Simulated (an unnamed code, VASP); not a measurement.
## NbAs: VASP beside the unnamed code

```
Nb As
1.0
    -1.73986    1.73986    5.92544
     1.73986   -1.73986    5.92544
     1.73986    1.73986   -5.92544
Nb As
2 2
Direct
  0.99915 0.99915 0.00000
  0.74915 0.24915 0.50000
  0.41685 0.41685 0.00000
  0.16685 0.66685 0.50000
```

Alike in both runs: functional r2SCAN; k mesh 11 × 11 × 11; occupations fermi-dirac, width 0.1 eV; no spin polarisation.

The unnamed code relaxed the structure, and its values are those at the end. VASP's run is a single point on that final structure, the one shown.

|  | VASP | unnamed code |
| --- | --- | --- |
| version | VASP 6.6.1 | unnamed code |
| potentials or method | VASP PAW PBE potentials, release 64 (Nb_sv, As) | PAW plane waves |
| plane-wave cutoff (eV) | 520 | 500 |
| valence electrons in the cell | 36 | 56 |

|  | VASP | unnamed code | unnamed code less VASP |
| --- | --- | --- | --- |
| pressure (GPa) | -3.3 | -3.3 | +0.02 |
| rms of the force components (eV/Å) | 0.003 | 0.003 | +0.0003 |

VASP's potentials were made for PBE, not for r2SCAN. With one functional, cell and mesh, what is left measures potentials, basis and numerics. VASP's potentials hold 36 valence electrons a cell and the unnamed code's 56, so a difference there can come from the potentials and not from the codes. The unnamed code's warnings: stress scf threshold loose.

How long it took:

- unnamed code: 75 s of wall time on 2 threads of an Intel Xeon Platinum 8488C (Sapphire Rapids), started by `dft run input.yaml --threads 2 --pin off --max-ram 5632MiB --backend cpu --events-out ev --progress --plain --runs-dir out`.

Each run was timed once on a shared host, so it is rough. The unnamed code's time covers its whole relaxation, of 2 steps. The unnamed code was a development build. These times show the scale of the cost.
